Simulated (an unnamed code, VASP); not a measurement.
**Sc4Al: VASP beside the unnamed code**

```
Sc Al
1.0
     2.47365    1.42816    5.27376
    -2.47365    1.42816    5.27376
     0.00000   -2.85632    5.27376
Sc Al
4 1
Direct
  0.68356 0.68356 0.68356
  0.10485 0.10485 0.10485
  0.89515 0.89515 0.89515
  0.31644 0.31644 0.31644
  0.50000 0.50000 0.50000
```

Alike in both runs: functional PBE; k mesh 12 × 12 × 12; occupations gaussian, width 0.1 eV; no spin polarisation.

The unnamed code relaxed the structure, and its values are those at the end. VASP's run is a single point on that final structure, the one shown.

|  | VASP | unnamed code |
| --- | --- | --- |
| version | VASP 6.6.1 | unnamed code |
| potentials or method | VASP PAW PBE potentials, release 64 (Sc_sv, Al) | scalar-relativistic, plane waves, PAW |
| plane-wave cutoff (eV) | 520 | 420 |
| valence electrons in the cell | 47 | 47 |

```csv
,VASP,unnamed code,unnamed code less VASP
gap on the k mesh at the Fermi level (eV),none,none,-
pressure (GPa),0.1,0.0,-0.06
```

A gap of «none» marks a metal or a gap that the smearing closes.

Run times:

- unnamed code: 40 s of wall time on 1 thread of an AMD EPYC 9R45 (Zen 5), started by `dft run input.yaml --threads 1 --pin off --max-ram 2560MiB --backend cpu --events-out ev --progress --plain --runs-dir out`.

Each time is that of a single run on a shared host, so it is rough. The unnamed code's time covers its whole relaxation, of 4 steps. The unnamed code was a development build.
